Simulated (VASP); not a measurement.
# HgH in VASP: further runs

Runs on HgH. Level: PBE. Tasks: relaxation of cell and atoms, single point.

Everything below comes from runs of VASP 6.6.1. Logs are shortened: lines on timing, memory, paths and dates and some standing lists are left out, and cuts for length are marked.

### Step 1. The cell of the first run

The structure is cubic, space group Pm-3m (No. 221). Conventional cell: a = 3.071 Å, b = 3.071 Å, c = 3.071 Å, α = 90.00°, β = 90.00°, γ = 90.00°. Hg (site symmetry m-3m) has 8 H at 2.66 Å and 6 Hg at 3.07 Å within 3.5 Å. Within 3.5 Å of H (site symmetry m-3m) lie 8 Hg at 2.66 Å and 6 H at 3.07 Å.

The cell was generated, and may not be a known phase.

### Step 2. Relaxation of cell and atoms, PBE

INCAR

```
PREC = Accurate ; ENCUT = 500
EDIFF = 1E-7 ; ISMEAR = 0
SIGMA = 0.1 ; LREAL = False
LASPH = True ; NELM = 120
ALGO = Normal ; ISIF = 3
LWAVE = False ; LCHARG = False
GGA = PE ; IBRION = 2
NSW = 90 ; EDIFFG = -0.04
GGA_COMPAT = False ; NELMIN = 4
```

KPOINTS

```
Automatic mesh
0
Gamma
  6 6 6
```

POSCAR

```
HgH
1.0
    3.0706804174      0.0000000000      0.0000000000
    0.0000000000      3.0706804174      0.0000000000
    0.0000000000      0.0000000000      3.0706804174
Hg H
1 1
Direct
    0.0000000000      0.0000000000      0.0000000000
    0.5000000000      0.5000000000      0.5000000000
```

Potentials or basis: VASP PAW PBE potentials, release 64 (Hg, H).

Launch:

```bash
$ cat potpaw_PBE.64/Hg/POTCAR potpaw_PBE.64/H/POTCAR > POTCAR
$ mpirun -np 1 vasp_std > vasp.out
```

OUTCAR:

```text
PREC = Accurate
   ENCUT = 500
   EDIFF = 1E-7
   ISMEAR = 0
   LREAL = False
   LASPH = True
   NELM = 120
   ISIF = 3
   GGA = PE
   IBRION = 2
   NSW = 90
   EDIFFG = -0.04
   NELMIN = 4

 ion  position               nearest neighbor table
   1  0.000  0.000  0.000-
   2  0.500  0.500  0.500-

  LATTYP: Found a simple cubic cell.
 ALAT       =     3.0706804174

  Lattice vectors:

 A1 = (   3.0706804174,   0.0000000000,   0.0000000000)
 A2 = (   0.0000000000,   3.0706804174,   0.0000000000)
 A3 = (   0.0000000000,   0.0000000000,   3.0706804174)

Analysis of symmetry for initial positions (statically):
=====================================================================
 Subroutine PRICEL returns:
 Original cell was already a primitive cell.

 Routine SETGRP: Setting up the symmetry group for a
 simple cubic supercell.

 Subroutine GETGRP returns: Found 48 space group operations
 (whereof 48 operations were pure point group operations)
 out of a pool of 48 trial point group operations.

The static configuration has the point symmetry O_h .

Analysis of symmetry for dynamics (positions and initial velocities):
=====================================================================
 Subroutine PRICEL returns:
 Original cell was already a primitive cell.

 Routine SETGRP: Setting up the symmetry group for a
 simple cubic supercell.

 Subroutine GETGRP returns: Found 48 space group operations
 (whereof 48 operations were pure point group operations)
 out of a pool of 48 trial point group operations.

The dynamic configuration has the point symmetry O_h .

 Subroutine INISYM returns: Found 48 space group operations
 (whereof 48 operations are pure point group operations),
 and found     1 'primitive' translations

----------------------------------------------------------------------------------------

                                     Primitive cell

  volume of cell :      28.9537

  direct lattice vectors                    reciprocal lattice vectors
     3.070680417  0.000000000  0.000000000     0.325660721  0.000000000  0.000000000
     0.000000000  3.070680417  0.000000000     0.000000000  0.325660721  0.000000000
     0.000000000  0.000000000  3.070680417     0.000000000  0.000000000  0.325660721

  length of vectors
[... 82 lines left out ...]
   NFREE  =      1    steps in history (QN), initial steepest desc. (CG)
   ISIF   =      3    stress and relaxation
   ISYM   =      2    0-nonsym 1-usesym 2-fastsym
   POTIM  = 0.5000    time-step for ionic-motion
   TEBEG  =    0.0;   TEEND  =   0.0 temperature during run
   PSTRESS=    0.0 pullay stress
   NELECT =      13.0000    total number of electrons
   NUPDOWN=      -1.0000    fix difference up-down
   EMIN   =  10.00;   EMAX   =-10.00  energy-range for DOS
   EFERMI =   0.00;   METHOD = LEGACY
   ISMEAR =     0;   SIGMA  =   0.10  broadening in eV -4-tet -1-fermi 0-gaus
   EFERMI_NEDOS =   21; number of points for ismear=-14 and -15
   IALGO  =     38    algorithm
   IMIX   =      4    mixing-type and parameters
     AMIX     =   0.40;   BMIX     =  1.00
     AMIX_MAG =   1.60;   BMIX_MAG =  1.00
  volume/ion in A,a.u.               =      14.48        97.69
  Fermi-wavevector in a.u.,A,eV,Ry     =   1.253588  2.368937 21.381306  1.571482
  Thomas-Fermi vector in A             =   2.387433
   LORBIT       =      0    0 simple, 1 ext, 2 COOP (PROOUT), +10 PAW based schemes
   GGA     = PE    functional components
   LHFCALC =     F    Hartree Fock is set to
   AEXX    =    0.0000 exact exchange contribution
   IVDW    =     0    specifies the selected vdW correction
   LEPSILON=     F    determine dielectric tensor
   LRPA    =     F    only Hartree local field effects (RPA)
 conjugate gradient relaxation of ions
 non-spin polarized calculation
 Gauss-broadening in eV      SIGMA  =   0.10
  energy-cutoff  :      500.00
  volume of cell :       28.95
 maximum number of plane-waves:       756
 NGX is ok and might be reduce to    24

 number of electron      13.0000001 magnetization

 Free energy of the ion-electron system (eV)
  ---------------------------------------------------
  ext. energy  EPLUGINS =         0.00000000
  ---------------------------------------------------
  free energy    TOTEN  =        -1.80444043 eV

  energy without entropy =       -1.79892010  energy(sigma->0) =       -1.80168026

 E-fermi :   1.7415     XC(G=0): -10.5258

 val. band max:        1.6526283792   @ k =   0.5000   0.3333   0.3333
 cond. band min:       1.8069632772   @ k =   0.3333   0.1667   0.1667
 fundamental gap:      0.1543348981
 Fermi energy:         1.7415286564

 k-point     1 :       0.0000    0.0000    0.0000
  band No.  band energies     occupation
      1      -7.2937      2.00000
      2      -5.7816      2.00000
      3      -5.7816      2.00000
      4      -3.9478      2.00000
      5      -3.9478      2.00000
      6      -3.9478      2.00000
      7       5.2435      0.00000
      8      10.7162      0.00000
      9      10.7162      0.00000
     10      10.7162      0.00000
[... 235 lines left out ...]
 k-point    20 :       0.5000    0.5000    0.5000
  band No.  band energies     occupation
      1      -5.3810      2.00000
      2      -5.3810      2.00000
      3      -5.3810      2.00000
      4      -3.3855      2.00000
      5      -3.3855      2.00000
      6       0.9143      2.00000
      7       5.8908      0.00000
      8       6.3868      0.00000
      9       6.3868      0.00000
     10       6.3868      0.00000

------------------------ aborting loop because EDIFF is reached ----------------------------------------

  FORCE on cell =-STRESS in cart. coord.  units (eV):
  Direction    XX          YY          ZZ          XY          YZ          ZX
  --------------------------------------------------------------------------------------
  -------------------------------------------------------------------------------------
  Total        0.0340409      0.0340409      0.0340409     -0.0000000     -0.0000000      0.0000000
  in kB        1.8836819      1.8836819      1.8836819     -0.0000000     -0.0000000      0.0000000
  external PRESSURE =       1.8836819 kB  Pullay stress =       0.0000000 kB

 VOLUME and BASIS-vectors are now :
 -----------------------------------------------------------------------------
  energy-cutoff  :      500.00
  volume of cell :       28.95
      direct lattice vectors                 reciprocal lattice vectors
     3.070680417  0.000000000  0.000000000     0.325660721  0.000000000  0.000000000
     0.000000000  3.070680417  0.000000000     0.000000000  0.325660721  0.000000000
     0.000000000  0.000000000  3.070680417     0.000000000  0.000000000  0.325660721

 POSITION                                       TOTAL-FORCE (eV/Angst)
 -----------------------------------------------------------------------------------
      0.00000      0.00000      0.00000         0.000000      0.000000      0.000000
      1.53534      1.53534      1.53534         0.000000      0.000000      0.000000
 -----------------------------------------------------------------------------------
    total drift:                                0.000000      0.000000      0.000000

  FREE ENERGIE OF THE ION-ELECTRON SYSTEM (eV)
  ---------------------------------------------------
  free  energy   TOTEN  =        -1.8044404301 eV

  energy  without entropy=       -1.7989200987  energy(sigma->0) =       -1.80168026

 reached required accuracy - stopping structural energy minimisation
```

CONTCAR:

```text
HgH
   1.00000000000000
     3.0706804174000002    0.0000000000000000    0.0000000000000000
     0.0000000000000000    3.0706804174000002    0.0000000000000000
     0.0000000000000000    0.0000000000000000    3.0706804174000002
  Hg              H
     1     1
Direct
     0.0000000000000000    0.0000000000000000    0.0000000000000000
     0.5000000000000000    0.5000000000000000    0.5000000000000000

  0.00000000E+00  0.00000000E+00  0.00000000E+00
  0.00000000E+00  0.00000000E+00  0.00000000E+00
```

Run time: 7.4 s. Hardware: 1 thread of Intel Xeon (Emerald Rapids), shared host; peak memory 0.14 GiB.

Results:

```
Free energy             : -1.8044 eV
Pressure after relaxing : 0.2 GPa
Band gap on the k mesh  : zero (an odd number of electrons rules out a gap without spin polarisation)
```

Final structure:
```
CELL_PARAMETERS angstrom
3.07068 0.00000 0.00000
0.00000 3.07068 0.00000
0.00000 0.00000 3.07068
ATOMIC_POSITIONS crystal
Hg 0.00000 0.00000 0.00000
H 0.50000 0.50000 0.50000
```

Levels at points of the mesh, in eV from the Fermi level:
| k point | band 3 | band 4 | band 5 | band 6 | band 7 | band 8 | band 9 | band 10 |
| --- | --- | --- | --- | --- | --- | --- | --- | --- |
| (0.00, 0.00, 0.00) | -7.52 | -5.69 | -5.69 | -5.69 | 3.50 | 8.97 | 8.97 | 8.97 |
| (0.50, 0.00, 0.00) | -6.28 | -6.28 | -5.63 | -4.64 | -2.86 | 7.22 | 13.12 | 13.12 |
| (0.50, 0.50, 0.00) | -6.17 | -6.17 | -5.16 | -0.26 | 0.46 | 1.18 | 1.18 | 15.79 |
| (0.50, 0.50, 0.50) | -7.12 | -5.13 | -5.13 | -0.83 | 4.15 | 4.65 | 4.65 | 4.65 |

Caveat: the relaxation stopped at its first step, so nothing moved; spin-orbit coupling is left out, which moves the levels of the heavy elements; an odd number of electrons without spin polarisation forces a metal; a magnetic or distorted state may lie lower.

### Step 3. Single point, PBE

This run uses another cell than the first one, of 14.52 Å³/atom.

INCAR

```
PREC = Accurate
ENCUT = 500
EDIFF = 1E-6
ISMEAR = 0
SIGMA = 0.1
LREAL = False
LASPH = True
NELM = 120
ALGO = Normal
ISIF = 2
LWAVE = False
LCHARG = True
GGA = PE
LELF = True
LVHAR = True
NBANDS = 14
GGA_COMPAT = False
```

KPOINTS

```
Automatic mesh
0
Gamma
  18 18 18
```

POSCAR

```
HgH
1.0
    3.0739198451      0.0000000000      0.0000000000
    0.0000000000      3.0739198451      0.0000000000
    0.0000000000      0.0000000000      3.0739198451
Hg H
1 1
Direct
    0.0000000000      0.0000000000      0.0000000000
    0.5000000000      0.5000000000      0.5000000000
```

Potentials or basis: VASP PAW PBE potentials, release 64 (Hg, H).

Launch:

```bash
$ cat potpaw_PBE.64/Hg/POTCAR potpaw_PBE.64/H/POTCAR > POTCAR
$ mpirun -np 1 vasp_std > vasp.out
```

OUTCAR:

```text
PREC = Accurate
   ENCUT = 500
   EDIFF = 1E-6
   ISMEAR = 0
   LREAL = False
   LASPH = True
   NELM = 120
   ISIF = 2
   GGA = PE

 ion  position               nearest neighbor table
   1  0.000  0.000  0.000-
   2  0.500  0.500  0.500-

  LATTYP: Found a simple cubic cell.
 ALAT       =     3.0739198451

  Lattice vectors:

 A1 = (   3.0739198451,   0.0000000000,   0.0000000000)
 A2 = (   0.0000000000,   3.0739198451,   0.0000000000)
 A3 = (   0.0000000000,   0.0000000000,   3.0739198451)

Analysis of symmetry for initial positions (statically):
=====================================================================
 Subroutine PRICEL returns:
 Original cell was already a primitive cell.

 Routine SETGRP: Setting up the symmetry group for a
 simple cubic supercell.

 Subroutine GETGRP returns: Found 48 space group operations
 (whereof 48 operations were pure point group operations)
 out of a pool of 48 trial point group operations.

The static configuration has the point symmetry O_h .

Analysis of symmetry for dynamics (positions and initial velocities):
=====================================================================
 Subroutine PRICEL returns:
 Original cell was already a primitive cell.

 Routine SETGRP: Setting up the symmetry group for a
 simple cubic supercell.

 Subroutine GETGRP returns: Found 48 space group operations
 (whereof 48 operations were pure point group operations)
 out of a pool of 48 trial point group operations.

The dynamic configuration has the point symmetry O_h .

 Subroutine INISYM returns: Found 48 space group operations
 (whereof 48 operations are pure point group operations),
 and found     1 'primitive' translations

----------------------------------------------------------------------------------------

[... 114 lines left out ...]
  Fermi-wavevector in a.u.,A,eV,Ry     =   1.252266  2.366440 21.336265  1.568171
  Thomas-Fermi vector in A             =   2.386175
   LORBIT       =      0    0 simple, 1 ext, 2 COOP (PROOUT), +10 PAW based schemes
   GGA     = PE    functional components
   LHFCALC =     F    Hartree Fock is set to
   AEXX    =    0.0000 exact exchange contribution
   IVDW    =     0    specifies the selected vdW correction
   LEPSILON=     F    determine dielectric tensor
   LRPA    =     F    only Hartree local field effects (RPA)
 non-spin polarized calculation
 Gauss-broadening in eV      SIGMA  =   0.10
  energy-cutoff  :      500.00
  volume of cell :       29.05
 maximum number of plane-waves:       756
 NGX is ok and might be reduce to    24

 number of electron      13.0000000 magnetization

 Free energy of the ion-electron system (eV)
  ---------------------------------------------------
  ext. energy  EPLUGINS =         0.00000000
  ---------------------------------------------------
  free energy    TOTEN  =        -1.82633098 eV

  energy without entropy =       -1.82237991  energy(sigma->0) =       -1.82435545

 E-fermi :   1.7197     XC(G=0): -10.5087

 val. band max:        1.6859227141   @ k =   0.3889   0.3333   0.0556
 cond. band min:       1.7333672910   @ k =   0.4444   0.3889   0.2222
 fundamental gap:      0.0474445768
 Fermi energy:         1.7196811641

 k-point     1 :       0.0000    0.0000    0.0000
  band No.  band energies     occupation
      1      -7.2902      2.00000
      2      -5.7812      2.00000
      3      -5.7812      2.00000
      4      -3.9569      2.00000
      5      -3.9569      2.00000
      6      -3.9569      2.00000
      7       5.2077      0.00000
      8      10.6820      0.00000
      9      10.6820      0.00000
     10      10.6820      0.00000
     11      16.0681      0.00000
     12      16.0681      0.00000
     13      24.9021      0.00000
     14      24.9021      0.00000
[... 377 lines left out ...]
      1      -5.7713      2.00000
      2      -5.5323      2.00000
      3      -4.7789      2.00000
      4      -4.3956      2.00000
      5      -4.0413      2.00000
      6      -3.9842      2.00000
      7       1.2524      2.00000
      8       8.2681      0.00000
      9      12.4605      0.00000
     10      13.4684      0.00000
     11      15.6381      0.00000
     12      18.9884      0.00000
     13      20.1945      0.00000
     14      20.6540      0.00000

 [... further k-points ...]
[... 5 lines left out ...]
  --------------------------------------------------------------------------------------
  -------------------------------------------------------------------------------------
  Total        0.0451900      0.0451900      0.0451900      0.0000000     -0.0000000     -0.0000000
  in kB        2.4927292      2.4927292      2.4927292      0.0000000     -0.0000000     -0.0000000
  external PRESSURE =       2.4927292 kB  Pullay stress =       0.0000000 kB

 VOLUME and BASIS-vectors are now :
 -----------------------------------------------------------------------------
  energy-cutoff  :      500.00
  volume of cell :       29.05
      direct lattice vectors                 reciprocal lattice vectors
     3.073919845  0.000000000  0.000000000     0.325317526  0.000000000  0.000000000
     0.000000000  3.073919845  0.000000000     0.000000000  0.325317526  0.000000000
     0.000000000  0.000000000  3.073919845     0.000000000  0.000000000  0.325317526

 POSITION                                       TOTAL-FORCE (eV/Angst)
 -----------------------------------------------------------------------------------
      0.00000      0.00000      0.00000         0.000000      0.000000      0.000000
      1.53696      1.53696      1.53696         0.000000      0.000000      0.000000
 -----------------------------------------------------------------------------------
    total drift:                                0.000000      0.000000      0.000000

  FREE ENERGIE OF THE ION-ELECTRON SYSTEM (eV)
  ---------------------------------------------------
  free  energy   TOTEN  =        -1.8263309848 eV

  energy  without entropy=       -1.8223799084  energy(sigma->0) =       -1.82435545
```

stdout:

```text
POSCAR found type information on POSCAR HgH
 POSCAR found :  2 types and       2 ions
 scaLAPACK will be used
 LDA part: xc-table for (Slater+PW92), standard interpolation
 POSCAR, INCAR and KPOINTS ok, starting setup
 FFT: planning ... GRIDC
 FFT: planning ... GRID_SOFT
 FFT: planning ... GRID
 WAVECAR not read
 entering main loop
```

Run time: 36 s. Hardware: 1 thread of Intel Xeon 8481C, shared host; peak memory 0.21 GiB.

What came out:

```
Free energy            : -1.8263 eV
Pressure               : 0.2 GPa
Band gap on the k mesh : zero (an odd number of electrons rules out a gap without spin polarisation)
```

Caveat: spin-orbit coupling is left out, which moves the levels of the heavy elements; an odd number of electrons without spin polarisation forces a metal; a magnetic or distorted state may lie lower.

### Step 4. Single point, PBE

INCAR

```
ALGO = Normal
EDIFF = 1E-6
ENCUT = 500
GGA = PE
GGA_COMPAT = F
ISIF = 2
ISMEAR = 0
LASPH = T
LCHARG = F
LREAL = F
LWAVE = F
NBANDS = 14
NELM = 120
PREC = Accurate
SIGMA = 0.1
```

KPOINTS

```
k-points
0
Gamma
  6 6 4
```

POSCAR

```
HgH
1.0
    3.0752441261      0.0000000000      0.0000000000
    0.0000000000      3.0752441261      0.0000000000
    0.0000000000      0.0000000000      3.0615530000
Hg H
1 1
Direct
    0.0000000000      0.0000000000      0.0000000000
    0.5000000000      0.5000000000      0.5000000000
```

Launch:

```bash
$ cat potpaw_PBE.64/Hg/POTCAR potpaw_PBE.64/H/POTCAR > POTCAR
$ mpirun -np 1 vasp_std > vasp.out
```

It took 6.8 s on 1 thread of Intel Xeon 8481C, shared host; peak memory 0.14 GiB.

It converged, with:

```yaml
Free_energy: -1.8572 eV
Pressure: 0.2 GPa
Band_gap_on_the_k_mesh: zero (an odd number of electrons rules out a gap without spin polarisation)
```

Stress tensor (GPa, compression positive):
```
0.24 0.00 0.00
0.00 0.24 0.00
0.00 0.00 0.06
```

Levels at points of the mesh, in eV from the Fermi level:
| k point | band 4 | band 5 | band 6 | band 7 | band 8 | band 9 |
| --- | --- | --- | --- | --- | --- | --- |
| (0.00, 0.00, 0.00) | -5.88 | -5.87 | -5.87 | 3.34 | 8.74 | 8.74 |
| (0.50, 0.00, 0.00) | -6.45 | -5.82 | -4.81 | -3.06 | 7.07 | 12.86 |
| (0.50, 0.50, 0.00) | -6.35 | -5.36 | -0.42 | 0.24 | 0.98 | 0.98 |
| (0.00, 0.00, 0.50) | -6.48 | -5.82 | -4.79 | -3.00 | 7.01 | 12.92 |
| (0.50, 0.00, 0.50) | -6.36 | -5.34 | -0.41 | 0.30 | 0.99 | 1.03 |
| (0.50, 0.50, 0.50) | -5.32 | -5.30 | -0.98 | 3.96 | 4.42 | 4.47 |

Caveat: the k points lie up to 0.51 Å⁻¹ apart, too coarse for converged energies and pressures of a metal; spin-orbit coupling is left out, which moves the levels of the heavy elements; an odd number of electrons without spin polarisation forces a metal; a magnetic or distorted state may lie lower.

### Step 5. Summary

```tsv
task	cell	k mesh	gap on the mesh (eV)	pressure (GPa)
relaxation of cell and atoms	relaxed from a = 3.071 Å, 2 atoms	6 × 6 × 6	none	0.2
single point	a = 3.074 Å, 2 atoms	18 × 18 × 18	none	0.2
single point	a = 3.075, b = 3.075, c = 3.062 Å, 2 atoms	6 × 6 × 4	none	0.2
```

Alike in all rows: level PBE; potentials or basis VASP PAW PBE potentials, release 64 (Hg, H); no spin polarisation; cutoff (eV) 500; smearing gaussian 0.1 eV.

Caveats: some runs use coarse meshes; spin-orbit coupling is left out, which moves the levels of the heavy elements; an odd number of electrons without spin polarisation forces a metal; a magnetic or distorted state may lie lower; the relaxation stopped at its first step, so nothing moved (at least some runs).

Absolute energies hang on the potentials; compare differences alone.

The gap in the log of VASP goes by the Fermi energy; the results here count the filled bands.